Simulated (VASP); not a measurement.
# Pb (P6_3/mmc) in VASP: a series of runs

Runs on Pb. Level: PBEsol. Tasks: single point, relaxation of cell and atoms.

Everything below comes from runs of VASP 6.6.1. Logs are shortened: lines on timing, memory, paths and dates and some standing lists are left out, and cuts for length are marked.

**1. The cell of the first run**

The structure is hexagonal, space group P6_3/mmc (No. 194). The conventional cell has a = 3.337 Å, b = 3.337 Å, c = 6.343 Å, α = 90.00°, β = 90.00°, γ = 120.00°. Within 4.4 Å of Pb (site symmetry -6m2) lie 12 Pb at 3.34 to 3.71 Å.

This isn't the form of Pb at room conditions, which is fcc.

**2. Single point, PBEsol**

Contents of INCAR:

```
SYSTEM = Pb
ALGO = Normal ; EDIFF = 1E-6
ENCUT = 500 ; GGA = PS
GGA_COMPAT = .False. ; ISIF = 2
ISMEAR = 0 ; LASPH = .True.
LCHARG = .False. ; LREAL = .False.
LWAVE = .False. ; NBANDS = 21
NELM = 120 ; PREC = Accurate
SIGMA = 0.1
```

Contents of KPOINTS:

```
k-points
0
Gamma
  6 6 4
  0 0 0
```

Contents of POSCAR:

```
Pb
1.0
    3.3374100557      0.0000000000      0.0000000000
   -1.6687050278      2.8902818911      0.0000000000
    0.0000000000      0.0000000000      6.3429367786
Pb
2
Direct
    0.3333333333      0.6666666667      0.2500000000
    0.6666666667      0.3333333333      0.7500000000
```

Potentials or basis: VASP PAW PBE potentials, release 64 (Pb_d).

Command:

```bash
cat potpaw_PBE.64/Pb_d/POTCAR > POTCAR
mpirun -np 1 vasp_std > vasp.out
```

OUTCAR:

```text
SYSTEM = Pb
   EDIFF = 1E-6
   ENCUT = 500
   GGA = PS
   ISIF = 2
   ISMEAR = 0
   LASPH = .True.
   LREAL = .False.
   NELM = 120
   PREC = Accurate

 ion  position               nearest neighbor table
   1  0.333  0.667  0.250-   2 3.71   2 3.71   2 3.71   2 3.71   2 3.71   2 3.71
   2  0.667  0.333  0.750-   1 3.71   1 3.71   1 3.71   1 3.71   1 3.71   1 3.71

  LATTYP: Found a hexagonal cell.
 ALAT       =     3.3374100557
 C/A-ratio  =     1.9005566211

  Lattice vectors:

 A1 = (   3.3374100557,   0.0000000000,   0.0000000000)
 A2 = (  -1.6687050278,   2.8902818911,   0.0000000000)
 A3 = (   0.0000000000,   0.0000000000,   6.3429367786)

Analysis of symmetry for initial positions (statically):
=====================================================================
 Subroutine PRICEL returns:
 Original cell was already a primitive cell.

 Routine SETGRP: Setting up the symmetry group for a
 hexagonal supercell.

 Subroutine GETGRP returns: Found 24 space group operations
 (whereof 12 operations were pure point group operations)
 out of a pool of 24 trial point group operations.

The static configuration has the point symmetry D_3d.
 The point group associated with its full space group is D_6h.

Analysis of symmetry for dynamics (positions and initial velocities):
=====================================================================
 Subroutine PRICEL returns:
 Original cell was already a primitive cell.

 Routine SETGRP: Setting up the symmetry group for a
 hexagonal supercell.

 Subroutine GETGRP returns: Found 24 space group operations
 (whereof 12 operations were pure point group operations)
 out of a pool of 24 trial point group operations.

The dynamic configuration has the point symmetry D_3d.
 The point group associated with its full space group is D_6h.

 Subroutine INISYM returns: Found 24 space group operations
 (whereof 12 operations are pure point group operations),
 and found     1 'primitive' translations

----------------------------------------------------------------------------------------

                                     Primitive cell

  volume of cell :      61.1843

  direct lattice vectors                    reciprocal lattice vectors
     3.337410056  0.000000000  0.000000000     0.299633543  0.172993507  0.000000000
    -1.668705028  2.890281891  0.000000000     0.000000000  0.345987014  0.000000000
     0.000000000  0.000000000  6.342936779     0.000000000  0.000000000  0.157655678

  length of vectors
     3.337410056  3.337410056  6.342936779     0.345987014  0.345987014  0.157655678

  position of ions in fractional coordinates (direct lattice)
     0.333333333  0.666666667  0.250000000
     0.666666667  0.333333333  0.750000000

  ion indices of the primitive-cell ions
   primitive index   ion index
                 1           1
                 2           2

----------------------------------------------------------------------------------------

 KPOINTS: k-points

Automatic generation of k-mesh.
 Grid dimensions read from file:
 generate k-points for:    6    6    4

 Generating k-lattice:

  Cartesian coordinates                     Fractional coordinates (reciprocal lattice)
     0.049938924  0.028832251  0.000000000     0.166666667  0.000000000  0.000000000
     0.000000000  0.057664502  0.000000000     0.000000000  0.166666667  0.000000000
     0.000000000  0.000000000  0.039413920     0.000000000  0.000000000  0.250000000

  Length of vectors
     0.057664502  0.057664502  0.039413920

  Shift w.r.t. Gamma in fractional coordinates (k-lattice)
     0.000000000  0.000000000  0.000000000

 Subroutine IBZKPT returns following result:
 ===========================================

 Found     21 irreducible k-points:

 Following reciprocal coordinates:
            Coordinates               Weight
  0.000000  0.000000  0.000000      1.000000
  0.166667 -0.000000  0.000000      6.000000
  0.333333 -0.000000  0.000000      6.000000
  0.500000 -0.000000  0.000000      3.000000
  0.166667  0.166667  0.000000      6.000000
  0.333333  0.166667  0.000000     12.000000
[... 13 lines left out ...]
  0.333333  0.166667  0.500000     12.000000
  0.333333  0.333333  0.500000      2.000000
   k-points           NKPTS =     21   k-points in BZ     NKDIM =     21   number of bands    NBANDS=     21
   number of dos      NEDOS =    301   number of ions     NIONS =      2
   total plane-waves  NPLWV =  27648
   dimension x,y,z NGX =    24 NGY =   24 NGZ =   48
   dimension x,y,z NGXF=    48 NGYF=   48 NGZF=   96
   ions per type =               2
   NGX,Y,Z   is equivalent  to a cutoff of  11.96, 11.96, 12.58 a.u.
   NGXF,Y,Z  is equivalent  to a cutoff of  23.91, 23.91, 25.16 a.u.
 SYSTEM =  Pb
   PREC   = accura    normal or accurate (medium, high low for compatibility)
   ISTART =      0    job   : 0-new  1-cont  2-samecut
   ICHARG =      2    charge: 1-file 2-atom 10-const
   ISPIN  =      1    spin polarized calculation?
   LNONCOLLINEAR =      F non collinear calculations
   LSORBIT =      F    spin-orbit coupling
   LASPH  =      T    aspherical Exc in radial PAW
   ENCUT  =  500.0 eV  36.75 Ry    6.06 a.u.   6.08  6.08 11.56*2*pi/ulx,y,z
   NELM   =    120;   NELMIN=  2; NELMDL= -5     # of ELM steps
   EDIFF  = 0.1E-05   stopping-criterion for ELM
   LREAL  =      F    real-space projection
   EDIFFG = 0.1E-04   stopping-criterion for IOM
   NSW    =      0    number of steps for IOM
   IBRION =     -1    ionic relax: 0-MD 1-quasi-New 2-CG
   NFREE  =      0    steps in history (QN), initial steepest desc. (CG)
   ISIF   =      2    stress and relaxation
   ISYM   =      2    0-nonsym 1-usesym 2-fastsym
   POTIM  = 0.5000    time-step for ionic-motion
   TEBEG  =    0.0;   TEEND  =   0.0 temperature during run
   PSTRESS=    0.0 pullay stress
   NELECT =      28.0000    total number of electrons
   NUPDOWN=      -1.0000    fix difference up-down
   EMIN   =  10.00;   EMAX   =-10.00  energy-range for DOS
   EFERMI =   0.00;   METHOD = LEGACY
   ISMEAR =     0;   SIGMA  =   0.10  broadening in eV -4-tet -1-fermi 0-gaus
   EFERMI_NEDOS =   21; number of points for ismear=-14 and -15
   IALGO  =     38    algorithm
   IMIX   =      4    mixing-type and parameters
     AMIX     =   0.40;   BMIX     =  1.00
     AMIX_MAG =   1.60;   BMIX_MAG =  1.00
  volume/ion in A,a.u.               =      30.59       206.45
  Fermi-wavevector in a.u.,A,eV,Ry     =   1.261578  2.384037 21.654749  1.591579
  Thomas-Fermi vector in A             =   2.395030
   LORBIT       =      0    0 simple, 1 ext, 2 COOP (PROOUT), +10 PAW based schemes
   GGA     = PS    functional components
   LHFCALC =     F    Hartree Fock is set to
   AEXX    =    0.0000 exact exchange contribution
   IVDW    =     0    specifies the selected vdW correction
   LEPSILON=     F    determine dielectric tensor
   LRPA    =     F    only Hartree local field effects (RPA)
 non-spin polarized calculation
 Gauss-broadening in eV      SIGMA  =   0.10
  energy-cutoff  :      500.00
  volume of cell :       61.18
 maximum number of plane-waves:      1596
   NGX = 13   NGY = 13   NGZ = 23

 number of electron      28.0000009 magnetization

 Free energy of the ion-electron system (eV)
  ---------------------------------------------------
  ext. energy  EPLUGINS =         0.00000000
  ---------------------------------------------------
  free energy    TOTEN  =        -7.89983797 eV

  energy without entropy =       -7.89453268  energy(sigma->0) =       -7.89718533

 E-fermi :   7.0909     XC(G=0): -10.2823

 val. band max:        7.0657215135   @ k =   0.1667   0.1667   0.5000
 cond. band min:       7.2457938560   @ k =   0.3333   0.1667   0.2500
 fundamental gap:      0.1800723425
 Fermi energy:         7.0909110704

 k-point     1 :       0.0000    0.0000    0.0000
  band No.  band energies     occupation
      1     -10.0939      2.00000
      2     -10.0740      2.00000
      3     -10.0244      2.00000
      4     -10.0244      2.00000
      5     -10.0140      2.00000
      6     -10.0140      2.00000
[... 13 lines left out ...]
     20      17.0769      0.00000
     21      17.3571      0.00000

 k-point     2 :       0.1667   -0.0000    0.0000
  band No.  band energies     occupation
      1     -10.0927      2.00000
      2     -10.0547      2.00000
      3     -10.0066      2.00000
      4      -9.9638      2.00000
      5      -9.9339      2.00000
      6      -9.9251      2.00000
[... 13 lines left out ...]
     20      15.9494      0.00000
     21      16.6396      0.00000

 k-point     3 :       0.3333   -0.0000    0.0000
  band No.  band energies     occupation
      1     -10.1741      2.00000
      2     -10.1162      2.00000
      3      -9.9834      2.00000
      4      -9.8964      2.00000
      5      -9.8782      2.00000
      6      -9.8748      2.00000
[... 13 lines left out ...]
     20      15.1306      0.00000
     21      16.8094      0.00000

 k-point     4 :       0.5000   -0.0000    0.0000
  band No.  band energies     occupation
      1     -10.2158      2.00000
      2     -10.1508      2.00000
      3     -10.0409      2.00000
      4      -9.9387      2.00000
      5      -9.8957      2.00000
      6      -9.8097      2.00000
[... 13 lines left out ...]
     20      15.6588      0.00000
     21      17.1631      0.00000

 k-point     5 :       0.1667    0.1667    0.0000
  band No.  band energies     occupation
      1     -10.0593      2.00000
      2     -10.0465      2.00000
      3      -9.9647      2.00000
      4      -9.9644      2.00000
      5      -9.9279      2.00000
      6      -9.9192      2.00000
[... 13 lines left out ...]
     20      15.7972      0.00000
     21      16.5738      0.00000
[... 310 lines left out ...]
     20      13.4073      0.00000
     21      15.0744      0.00000

 k-point    19 :       0.1667    0.1667    0.5000
  band No.  band energies     occupation
      1     -10.0478      2.00000
      2     -10.0478      2.00000
      3     -10.0004      2.00000
      4     -10.0004      2.00000
      5      -9.8851      2.00000
      6      -9.8851      2.00000
[... 13 lines left out ...]
     20      17.2913      0.00000
     21      18.1571      0.00000

 k-point    20 :       0.3333    0.1667    0.5000
  band No.  band energies     occupation
      1     -10.0750      2.00000
      2     -10.0750      2.00000
      3      -9.9976      2.00000
      4      -9.9976      2.00000
      5      -9.8650      2.00000
      6      -9.8650      2.00000
[... 13 lines left out ...]
     20      14.5000      0.00000
     21      16.9078      0.00000

 k-point    21 :       0.3333    0.3333    0.5000
  band No.  band energies     occupation
      1      -9.9818      2.00000
      2      -9.9818      2.00000
      3      -9.9278      2.00000
      4      -9.9278      2.00000
      5      -9.8691      2.00000
      6      -9.8691      2.00000
[... 13 lines left out ...]
     20      14.6817      0.00000
     21      14.6974      0.00000

------------------------ aborting loop because EDIFF is reached ----------------------------------------

  FORCE on cell =-STRESS in cart. coord.  units (eV):
  Direction    XX          YY          ZZ          XY          YZ          ZX
  --------------------------------------------------------------------------------------
  -------------------------------------------------------------------------------------
  Total        0.0856306      0.0856306      0.0307793      0.0000000      0.0000000     -0.0000000
  in kB        2.2423290      2.2423290      0.8059892      0.0000000      0.0000000     -0.0000000
  external PRESSURE =       1.7635491 kB  Pullay stress =       0.0000000 kB

 VOLUME and BASIS-vectors are now :
 -----------------------------------------------------------------------------
  energy-cutoff  :      500.00
  volume of cell :       61.18
      direct lattice vectors                 reciprocal lattice vectors
     3.337410056  0.000000000  0.000000000     0.299633543  0.172993507  0.000000000
    -1.668705028  2.890281891  0.000000000     0.000000000  0.345987014  0.000000000
     0.000000000  0.000000000  6.342936779     0.000000000  0.000000000  0.157655678

 POSITION                                       TOTAL-FORCE (eV/Angst)
 -----------------------------------------------------------------------------------
     -0.00000      1.92685      1.58573        -0.000000      0.000000      0.000000
      1.66871      0.96343      4.75720         0.000000     -0.000000      0.000000
 -----------------------------------------------------------------------------------
    total drift:                               -0.000000      0.000000      0.000000

  FREE ENERGIE OF THE ION-ELECTRON SYSTEM (eV)
  ---------------------------------------------------
  free  energy   TOTEN  =        -7.8998379725 eV

  energy  without entropy=       -7.8945326840  energy(sigma->0) =       -7.89718533
```

It took 15 s on 1 thread of Intel Xeon (Emerald Rapids), shared host; peak memory 0.17 GiB.

What came out:

- Free energy: -7.8998 eV
- Pressure: 0.2 GPa
- Band gap on the k mesh: zero (bands 14 and 15 overlap by 6.25 eV)

Stress tensor (GPa, compression positive):
```
0.22 0.00 0.00
0.00 0.22 0.00
0.00 0.00 0.08
```

Caveat: the k points lie up to 0.36 Å⁻¹ apart, too coarse for converged energies and pressures of a metal; the PAW data sets were made with another functional, which shifts forces and pressure a little; spin-orbit coupling is left out, which moves the levels of the heavy elements.

**3. Relaxation of cell and atoms, PBEsol**

This run uses another cell than the first one, of 20.48 Å³/atom.

Contents of INCAR:

```
SYSTEM = Pb
  ALGO = Normal
  EDIFF = 1E-7
  EDIFFG = -0.05
  ENCUT = 500
  GGA = PS
  GGA_COMPAT = .FALSE.
  IBRION = 2
  ISIF = 3
  ISMEAR = 0
  LASPH = .TRUE.
  LCHARG = .FALSE.
  LREAL = .FALSE.
  LWAVE = .FALSE.
  NELM = 120
  NELMIN = 4
  NSW = 80
  PREC = Accurate
  SIGMA = 0.1
```

Contents of KPOINTS:

```
k-points
0
G
  6 6 4
  0 0 0
```

Contents of POSCAR:

```
Pb
1.0
    2.9261446644      0.0000000000      0.0000000000
   -1.4630723322      2.5341156145      0.0000000000
    0.0000000000      0.0000000000      5.5242181949
Pb
2
Direct
    0.3333333333      0.6666666667      0.2500000000
    0.6666666667      0.3333333333      0.7500000000
```

Potentials or basis: VASP PAW PBE potentials, release 64 (Pb_d).

Command:

```bash
cat potpaw_PBE.64/Pb_d/POTCAR > POTCAR
mpirun -np 1 vasp_std > vasp.out
```

It took 78 s on 1 thread of Intel Xeon (Emerald Rapids), shared host; peak memory 0.16 GiB.

The run converged. Its results:

| Item | Value |
| --- | --- |
| Free energy | -7.8922 eV |
| Relaxed volume | 30.60 Å³/atom |
| Relaxed cell | a = 3.339 Å, b = 3.339 Å, c = 6.336 Å, α = 90.00°, β = 90.00°, γ = 120.00° |
| Space group after relaxing (to 0.1 Å) | P6_3/mmc (No. 194) |
| Energy gained by relaxing | 1006.2 meV/atom |
| Ionic steps | 8 |
| Pressure after relaxing | 0.0 GPa |
| Band gap on the k mesh | zero (bands 14 and 15 overlap by 6.28 eV) |

Step by step:
```csv
step,energy change (eV),largest force (eV/Å),pressure (GPa),volume (Å³)
1,0.0000,0.0000,47.87,40.96
2,-1.0000,0.0000,-7.55,88.78
3,-1.9895,0.0000,0.10,60.78
4,-1.9892,0.0000,0.45,60.34
5,-1.9997,0.0000,0.25,60.61
6,-2.0091,0.0000,0.10,60.90
7,-2.0097,0.0000,0.01,61.45
8,-2.0125,0.0000,0.04,61.19
```

Final structure:
```cif
data_structure
_symmetry_space_group_name_H-M 'P 1'
_symmetry_Int_Tables_number 1
_cell_length_a 3.3395
_cell_length_b 3.3395
_cell_length_c 6.3359
_cell_angle_alpha 90.000
_cell_angle_beta 90.000
_cell_angle_gamma 120.000
_cell_volume 61.19
loop_
_atom_site_label
_atom_site_type_symbol
_atom_site_fract_x
_atom_site_fract_y
_atom_site_fract_z
_atom_site_occupancy
Pb1 Pb 0.33333 0.66667 0.25000 1
Pb2 Pb 0.66667 0.33333 0.75000 1
```

Levels at points of the mesh, in eV from the Fermi level:
```
           k point  band 10  band 11  band 12  band 13  band 14  band 15  band 16  band 17  band 18
(0.00, 0.00, 0.00)   -16.84   -11.87    -9.46    -4.50     4.52     7.18     7.18     8.46     8.46
(0.50, 0.00, 0.00)   -16.74    -7.89    -7.00    -3.56    -2.55    -0.38     1.60     3.11     5.45
(0.00, 0.00, 0.50)   -16.87   -10.98   -10.98    -0.91    -0.91     7.77     7.77     7.77     7.77
(0.50, 0.00, 0.50)   -16.74    -7.36    -7.36    -3.81    -3.81     2.51     2.51     4.07     4.07
```

Caveat: the k points lie up to 0.36 Å⁻¹ apart in the final cell, too coarse for converged energies and pressures of a metal; the volume moved by over 15 % at a fixed basis, so the end points are rough; the PAW data sets were made with another functional, which shifts forces and pressure a little; spin-orbit coupling is left out, which moves the levels of the heavy elements.

**4. Single point, PBEsol**

This run uses another cell than the first one, of 29.89 Å³/atom.

Contents of INCAR:

```
PREC     = Accurate       # precision mode
ENCUT    = 500            # plane-wave cutoff, eV
EDIFF    = 1E-6           # SCF threshold, eV
ISMEAR   = 0              # smearing method
SIGMA    = 0.1            # smearing width, eV
LREAL    = F              # projectors in reciprocal space
LASPH    = T              # aspherical terms in the spheres
NELM     = 120            # most SCF steps
ALGO     = Normal         # electronic algorithm
ISIF     = 2              # what is computed and relaxed
LWAVE    = F              # write WAVECAR
LCHARG   = F              # write CHGCAR
GGA      = PS             # functional
NBANDS   = 21             # bands
GGA_COMPAT= F
```

Contents of KPOINTS:

```
Automatic mesh
0
Gamma
  12 12 8
```

Contents of POSCAR:

```
Pb
1.0
    3.4560165383      0.0000000000      0.0000000000
   -1.7280082691      2.9929981181      0.0000000000
    0.0000000000      0.0000000000      5.7798352410
Pb
2
Direct
    0.3333333333      0.6666666667      0.2500000000
    0.6666666667      0.3333333333      0.7500000000
```

Command:

```bash
cat potpaw_PBE.64/Pb_d/POTCAR > POTCAR
mpirun -np 1 vasp_std > vasp.out
```

It took 81 s on 1 thread of Intel Xeon (Emerald Rapids), shared host; peak memory 0.23 GiB.

It converged, with:

* Free energy: -7.9730 eV
* Pressure: -0.1 GPa
* Band gap on the k mesh: zero (bands 14 and 15 overlap by 8.04 eV)

Levels at points of the mesh, in eV from the Fermi level:
```
           k point  band 10  band 11  band 12  band 13  band 14  band 15  band 16  band 17  band 18  band 19
(0.00, 0.00, 0.00)   -16.68   -11.81    -8.31    -4.28     5.97     5.97     7.25     7.70     7.70     9.16
(0.50, 0.00, 0.00)   -16.63    -8.21    -7.05    -3.01    -1.64    -0.46     1.76     2.30     5.69     6.42
(0.00, 0.00, 0.50)   -16.74   -10.64   -10.64     0.54     0.54     6.79     6.79     6.79     6.79     9.52
(0.50, 0.00, 0.50)   -16.64    -7.45    -7.45    -3.71    -3.71     3.47     3.47     3.62     3.62     6.97
```

Caveat: the PAW data sets were made with another functional, which shifts forces and pressure a little; spin-orbit coupling is left out, which moves the levels of the heavy elements.

**5. Summary**

| task | cell | k mesh | gap on the mesh (eV) | pressure (GPa) |
| --- | --- | --- | --- | --- |
| single point | a = 3.337, b = 3.337, c = 6.343 Å, angles 90.0, 90.0, 120.0°, 2 atoms | 6 × 6 × 4 | none | 0.2 |
| relaxation of cell and atoms | relaxed from a = 2.926, b = 2.926, c = 5.524 Å, angles 90.0, 90.0, 120.0°, 2 atoms | 6 × 6 × 4 | none | 0.0 |
| single point | a = 3.456, b = 3.456, c = 5.780 Å, angles 90.0, 90.0, 120.0°, 2 atoms | 12 × 12 × 8 | none | -0.1 |

Alike in all rows: level PBEsol; potentials or basis VASP PAW PBE potentials, release 64 (Pb_d); no spin polarisation; cutoff (eV) 500; smearing gaussian 0.1 eV.

Caveats: some runs use coarse meshes; the PAW data sets were made with another functional, which shifts forces and pressure a little; spin-orbit coupling is left out, which moves the levels of the heavy elements; the volume moved by over 15 % at a fixed basis, so the end points are rough (at least some runs).

Total energies depend on the potentials used, so only differences within one code and one set of settings carry meaning.

The gap in the log of VASP goes by the Fermi energy; the results here count the filled bands.